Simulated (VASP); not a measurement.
# MnO2 (R-3m) in VASP: single point with LDA

Aim: the single point of MnO2 with LDA.

Everything below comes from runs of VASP 6.6.1. Logs are shortened: lines on timing, memory, paths and dates and some standing lists are left out, and cuts for length are marked.

**1. The cell of the first run**

Symmetry: R-3m, No. 166, trigonal system. Conventional cell: a = 2.857 Å, b = 2.857 Å, c = 13.752 Å, α = 90.00°, β = 90.00°, γ = 120.00°. Within 2.5 Å of Mn (site symmetry -3m) lie 6 O at 1.90 Å. O (site symmetry 3m) has 3 Mn at 1.90 Å and 3 O at 2.51 Å within 2.6 Å.

**2. Single point, LDA, collinear spin, ferromagnetic start**

The input, INCAR:

```
PREC = Accurate ; ENCUT = 600
EDIFF = 1E-6 ; ISMEAR = -1
SIGMA = 0.1 ; LREAL = False
LASPH = True ; NELM = 200
ALGO = Normal ; ISIF = 2
LWAVE = False ; LCHARG = False
ISPIN = 2 ; MAGMOM = 2.8 0 0
LORBIT = 11 ; LMAXMIX = 4
NBANDS = 24 ; GGA_COMPAT = False
```

The input, KPOINTS:

```
Automatic mesh
0
Gamma
  6 6 6
```

The input, POSCAR:

```
MnO2
1.0
    1.4284300000      0.8247100000      4.5839300000
   -1.4284300000      0.8247100000      4.5839300000
    0.0000000000     -1.6494100000      4.5839300000
Mn O
1 2
Direct
    0.0000000000      0.0000000000      0.0000000000
    0.2643600000      0.2643600000      0.2643600000
    0.7356400000      0.7356400000      0.7356400000
```

Potentials or basis: VASP PAW LDA potentials, release 64 (Mn_pv, O).

On the command line:

```
$ cat potpaw_LDA.64/Mn_pv/POTCAR potpaw_LDA.64/O/POTCAR > POTCAR
$ mpirun -np 1 vasp_std > vasp.out
```

OUTCAR:

```text
PREC = Accurate
   ENCUT = 600
   EDIFF = 1E-6
   ISMEAR = -1
   LREAL = False
   LASPH = True
   NELM = 200
   ISIF = 2
   ISPIN = 2
   LORBIT = 11

 ion  position               nearest neighbor table
   1  0.000  0.000  0.000-   3 1.90   3 1.90   2 1.90   2 1.90   3 1.90   2 1.90
   2  0.264  0.264  0.264-   1 1.90   1 1.90   1 1.90
   3  0.736  0.736  0.736-   1 1.90   1 1.90   1 1.90

  LATTYP: Found a trigonal (rhomboedric) cell.
 ALAT       =     4.8716499355
 COS(alpha) =     0.8280518216

  Lattice vectors:

 A1 = (   1.4284300000,   0.8247100000,   4.5839300000)
 A2 = (  -1.4284300000,   0.8247100000,   4.5839300000)
 A3 = (   0.0000000000,  -1.6494100000,   4.5839300000)

Analysis of symmetry for initial positions (statically):
=====================================================================
 Subroutine PRICEL returns:
 Original cell was already a primitive cell.

 Routine SETGRP: Setting up the symmetry group for a
 trigonal (rhombohedral) supercell.

 Subroutine GETGRP returns: Found 12 space group operations
 (whereof 12 operations were pure point group operations)
 out of a pool of 12 trial point group operations.

The static configuration has the point symmetry D_3d.

Analysis of symmetry for dynamics (positions and initial velocities):
=====================================================================
 Subroutine PRICEL returns:
 Original cell was already a primitive cell.

 Routine SETGRP: Setting up the symmetry group for a
 trigonal (rhombohedral) supercell.

 Subroutine GETGRP returns: Found 12 space group operations
 (whereof 12 operations were pure point group operations)
 out of a pool of 12 trial point group operations.

The dynamic configuration has the point symmetry D_3d.

Analysis of structural, dynamic, and magnetic symmetry:
=====================================================================
 Subroutine PRICEL returns:
 Original cell was already a primitive cell.

 Routine SETGRP: Setting up the symmetry group for a
 trigonal (rhombohedral) supercell.

 Subroutine GETGRP returns: Found 12 space group operations
 (whereof 12 operations were pure point group operations)
 out of a pool of 12 trial point group operations.

The overall configuration has the point symmetry D_3d.

 Subroutine INISYM returns: Found 12 space group operations
 (whereof 12 operations are pure point group operations),
 and found     1 'primitive' translations

----------------------------------------------------------------------------------------

                                     Primitive cell

  volume of cell :      32.4002

  direct lattice vectors                    reciprocal lattice vectors
     1.428430000  0.824710000  4.583930000     0.350034653  0.202092057  0.072717659
    -1.428430000  0.824710000  4.583930000    -0.350034653  0.202092057  0.072717659
     0.000000000 -1.649410000  4.583930000     0.000000000 -0.404184114  0.072718100

  length of vectors
     4.871649935  4.871649935  4.871649371     0.410674221  0.410674221  0.410673496

  position of ions in fractional coordinates (direct lattice)
     0.000000000  0.000000000  0.000000000
     0.264360000  0.264360000  0.264360000
     0.735640000  0.735640000  0.735640000

  ion indices of the primitive-cell ions
   primitive index   ion index
                 1           1
                 2           2
                 3           3

----------------------------------------------------------------------------------------

 KPOINTS: Automatic mesh

Automatic generation of k-mesh.
 Grid dimensions read from file:
 generate k-points for:    6    6    6

 Generating k-lattice:

  Cartesian coordinates                     Fractional coordinates (reciprocal lattice)
     0.058339109  0.033682009  0.012119610     0.166666667 -0.000000000  0.000000000
    -0.058339109  0.033682009  0.012119610    -0.000000000  0.166666667  0.000000000
     0.000000000 -0.067364019  0.012119683     0.000000000  0.000000000  0.166666667

  Length of vectors
     0.068445704  0.068445704  0.068445583

  Shift w.r.t. Gamma in fractional coordinates (k-lattice)
     0.000000000  0.000000000  0.000000000

 Subroutine IBZKPT returns following result:
 ===========================================

 Found     32 irreducible k-points:

 Following reciprocal coordinates:
            Coordinates               Weight
  0.000000  0.000000  0.000000      1.000000
  0.166667  0.000000 -0.000000      6.000000
  0.333333  0.000000  0.000000      6.000000
  0.500000  0.000000 -0.000000      3.000000
  0.166667  0.166667 -0.000000      6.000000
  0.333333  0.166667  0.000000     12.000000
[... 16 lines left out ...]
  0.500000  0.500000  0.166667      6.000000
 -0.333333  0.500000  0.166667     12.000000
 [... further k-points ...]
   k-points           NKPTS =     32   k-points in BZ     NKDIM =     32   number of bands    NBANDS=     24
   number of dos      NEDOS =    301   number of ions     NIONS =      3
   total plane-waves  NPLWV =  64000
   dimension x,y,z NGX =    40 NGY =   40 NGZ =   40
   dimension x,y,z NGXF=    80 NGYF=   80 NGZF=   80
   ions per type =               1   2
   NGX,Y,Z   is equivalent  to a cutoff of  13.65, 13.65, 13.65 a.u.
   NGXF,Y,Z  is equivalent  to a cutoff of  27.30, 27.30, 27.30 a.u.
 SYSTEM =  unknown system
   PREC   = accura    normal or accurate (medium, high low for compatibility)
   ISTART =      0    job   : 0-new  1-cont  2-samecut
   ICHARG =      2    charge: 1-file 2-atom 10-const
   ISPIN  =      2    spin polarized calculation?
   LNONCOLLINEAR =      F non collinear calculations
   LSORBIT =      F    spin-orbit coupling
   LASPH  =      T    aspherical Exc in radial PAW
   ENCUT  =  600.0 eV  44.10 Ry    6.64 a.u.   9.73  9.73  9.73*2*pi/ulx,y,z
   NELM   =    200;   NELMIN=  2; NELMDL= -5     # of ELM steps
   EDIFF  = 0.1E-05   stopping-criterion for ELM
   LREAL  =      F    real-space projection
   EDIFFG = 0.1E-04   stopping-criterion for IOM
   NSW    =      0    number of steps for IOM
   IBRION =     -1    ionic relax: 0-MD 1-quasi-New 2-CG
   NFREE  =      0    steps in history (QN), initial steepest desc. (CG)
   ISIF   =      2    stress and relaxation
   ISYM   =      2    0-nonsym 1-usesym 2-fastsym
   POTIM  = 0.5000    time-step for ionic-motion
   TEBEG  =    0.0;   TEEND  =   0.0 temperature during run
   PSTRESS=    0.0 pullay stress
   NELECT =      25.0000    total number of electrons
   NUPDOWN=      -1.0000    fix difference up-down
   EMIN   =  10.00;   EMAX   =-10.00  energy-range for DOS
   EFERMI =   0.00;   METHOD = LEGACY
   ISMEAR =    -1;   SIGMA  =   0.10  broadening in eV -4-tet -1-fermi 0-gaus
   EFERMI_NEDOS =   21; number of points for ismear=-14 and -15
   IALGO  =     38    algorithm
   IMIX   =      4    mixing-type and parameters
     AMIX     =   0.40;   BMIX     =  1.00
     AMIX_MAG =   1.60;   BMIX_MAG =  1.00
  volume/ion in A,a.u.               =      10.80        72.88
  Fermi-wavevector in a.u.,A,eV,Ry     =   1.501547  2.837512 30.676286  2.254643
  Thomas-Fermi vector in A             =   2.612903
   LORBIT       =     11    0 simple, 1 ext, 2 COOP (PROOUT), +10 PAW based schemes
   GGA     = CA    functional components
   LHFCALC =     F    Hartree Fock is set to
   AEXX    =    0.0000 exact exchange contribution
   IVDW    =     0    specifies the selected vdW correction
   LEPSILON=     F    determine dielectric tensor
   LRPA    =     F    only Hartree local field effects (RPA)
 spin polarized calculation
  energy-cutoff  :      600.00
  volume of cell :       32.40
 maximum number of plane-waves:      1092
   NGX = 19   NGY = 19   NGZ = 19

 number of electron      24.9999997 magnetization       2.9777744

 Free energy of the ion-electron system (eV)
  ---------------------------------------------------
  ext. energy  EPLUGINS =         0.00000000
  ---------------------------------------------------
  free energy    TOTEN  =       -26.12907323 eV

  energy without entropy =      -26.12093155  energy(sigma->0) =      -26.12500239

 E-fermi :   3.3398     XC(G=0): -11.4630

 val. band max:        3.1365315687   @ k =   0.5000   0.3333   0.3333
 cond. band min:       3.5067826648   @ k =   0.0000   0.0000   0.0000
 fundamental gap:      0.3702510961
 Fermi energy:         3.3398451911

 spin component 1

 k-point     1 :       0.0000    0.0000    0.0000
  band No.  band energies     occupation
      1     -46.7373      1.00000
      2     -46.7373      1.00000
      3     -46.7009      1.00000
      4     -16.4229      1.00000
      5     -13.9975      1.00000
      6      -3.3234      1.00000
[... 16 lines left out ...]
     23      25.9319      0.00000
     24      25.9320      0.00000

 k-point     2 :       0.1667    0.0000   -0.0000
  band No.  band energies     occupation
      1     -46.7800      1.00000
      2     -46.7469      1.00000
      3     -46.6938      1.00000
      4     -16.0630      1.00000
      5     -14.1119      1.00000
      6      -3.0890      1.00000
[... 16 lines left out ...]
     23      25.5999      0.00000
     24      26.4606      0.00000

 k-point     3 :       0.3333    0.0000    0.0000
  band No.  band energies     occupation
      1     -46.8647      1.00000
      2     -46.7661      1.00000
      3     -46.6797      1.00000
      4     -15.2580      1.00000
      5     -14.3447      1.00000
      6      -3.2781      1.00000
[... 16 lines left out ...]
     23      23.9676      0.00000
     24      25.6830      0.00000
[... 514 lines left out ...]
 k-point    23 :       0.5000    0.5000    0.1667
  band No.  band energies     occupation
      1     -46.8646      1.00000
      2     -46.7662      1.00000
      3     -46.6797      1.00000
      4     -15.1777      1.00000
      5     -14.4309      1.00000
      6      -3.4836      1.00000
[... 16 lines left out ...]
     23      23.8793      0.00000
     24      25.6853      0.00000

 k-point    24 :      -0.3333    0.5000    0.1667
  band No.  band energies     occupation
      1     -46.8845      1.00000
      2     -46.7980      1.00000
      3     -46.6727      1.00000
      4     -14.7451      1.00000
      5     -14.5133      1.00000
      6      -3.5324      1.00000
[... 16 lines left out ...]
     23      24.0693      0.00000
     24      25.2024      0.00000

 [... further k-points ...]

 spin component 2

 k-point     1 :       0.0000    0.0000    0.0000
  band No.  band energies     occupation
      1     -43.9711      1.00000
      2     -43.9710      1.00000
      3     -43.8197      1.00000
      4     -16.2177      1.00000
      5     -13.8312      1.00000
      6      -2.5968      1.00000
[... 16 lines left out ...]
     23      26.5950      0.00000
     24      26.5951      0.00000

 k-point     2 :       0.1667    0.0000   -0.0000
  band No.  band energies     occupation
      1     -44.0212      1.00000
      2     -43.9821      1.00000
      3     -43.8109      1.00000
      4     -15.8586      1.00000
      5     -13.9359      1.00000
      6      -2.2994      1.00000
[... 16 lines left out ...]
     23      26.1134      0.00000
     24      26.8639      0.00000

 k-point     3 :       0.3333    0.0000    0.0000
  band No.  band energies     occupation
      1     -44.1204      1.00000
      2     -44.0041      1.00000
      3     -43.7934      1.00000
      4     -15.0576      1.00000
      5     -14.1534      1.00000
      6      -2.5577      1.00000
[... 16 lines left out ...]
     23      24.6529      0.00000
     24      25.8935      0.00000
[... 514 lines left out ...]
 k-point    23 :       0.5000    0.5000    0.1667
  band No.  band energies     occupation
      1     -44.1204      1.00000
      2     -44.0042      1.00000
      3     -43.7935      1.00000
      4     -14.9767      1.00000
      5     -14.2400      1.00000
      6      -2.8277      1.00000
[... 16 lines left out ...]
     23      24.5151      0.00000
     24      25.8773      0.00000

 k-point    24 :      -0.3333    0.5000    0.1667
  band No.  band energies     occupation
      1     -44.1435      1.00000
      2     -44.0415      1.00000
      3     -43.7847      1.00000
      4     -14.5463      1.00000
      5     -14.3176      1.00000
      6      -2.9129      1.00000
[... 16 lines left out ...]
     23      24.5917      0.00000
     24      25.5484      0.00000

 [... further k-points ...]

------------------------ aborting loop because EDIFF is reached ----------------------------------------

  FORCE on cell =-STRESS in cart. coord.  units (eV):
  Direction    XX          YY          ZZ          XY          YZ          ZX
  --------------------------------------------------------------------------------------
  -------------------------------------------------------------------------------------
  Total       -1.8761984     -1.8762086     -1.2626533      0.0000000     -0.0000009     -0.0000000
  in kB      -92.7772849    -92.7777847    -62.4377161      0.0000000     -0.0000454     -0.0000000
  external PRESSURE =     -82.6642619 kB  Pullay stress =       0.0000000 kB

 VOLUME and BASIS-vectors are now :
 -----------------------------------------------------------------------------
  energy-cutoff  :      600.00
  volume of cell :       32.40
      direct lattice vectors                 reciprocal lattice vectors
     1.428430000  0.824710000  4.583930000     0.350034653  0.202092057  0.072717659
    -1.428430000  0.824710000  4.583930000    -0.350034653  0.202092057  0.072717659
     0.000000000 -1.649410000  4.583930000     0.000000000 -0.404184114  0.072718100

 POSITION                                       TOTAL-FORCE (eV/Angst)
 -----------------------------------------------------------------------------------
      0.00000      0.00000      0.00000         0.000000      0.000000     -0.000000
      0.00000      0.00000      3.63542        -0.000000      0.000000      0.476851
      0.00000      0.00001     10.11637        -0.000000     -0.000000     -0.476851
 -----------------------------------------------------------------------------------
    total drift:                               -0.000000      0.000000     -0.000000

  FREE ENERGIE OF THE ION-ELECTRON SYSTEM (eV)
  ---------------------------------------------------
  free  energy   TOTEN  =       -26.1290732252 eV

  energy  without entropy=      -26.1209315455  energy(sigma->0) =      -26.12500239

 total charge

# of ion       s       p       d       tot
------------------------------------------
    1        0.357   6.469   4.956  11.783
    2        1.567   3.392   0.000   4.959
    3        1.567   3.392   0.000   4.959
--------------------------------------------------
tot          3.491  13.254   4.956  21.701

 magnetization (x)

# of ion       s       p       d       tot
------------------------------------------
    1        0.029   0.035   2.705   2.769
    2        0.004   0.054   0.000   0.058
    3        0.004   0.054   0.000   0.058
--------------------------------------------------
tot          0.037   0.143   2.705   2.885
```

Run time: 1.9 min. Hardware: 1 thread of Intel Xeon (Emerald Rapids), shared host; peak memory 0.23 GiB.

What came out:

| Quantity | Value |
| --- | --- |
| Free energy | -26.1291 eV |
| Pressure | -8.3 GPa |
| Largest force | 0.477 eV/Å |
| Band gap on the k mesh | 0.37 eV (least direct gap 0.39 eV) |
| Net moment | 2.98 μB per cell |
| Site moments | Mn +2.77; O +0.06 μB |
| Valence electrons inside the program's atomic spheres | Mn 11.78; O 4.96 |

Forces on the atoms (eV/Å):
```
Mn   0.000  0.000  0.000
O    0.000  0.000  0.477
O    0.000  0.000 -0.477
```

Caveat: the k points lie up to 0.43 Å⁻¹ apart; a cell with one magnetic atom can't hold antiferromagnetic order, which such compounds often take. A k mesh can miss the band edges.
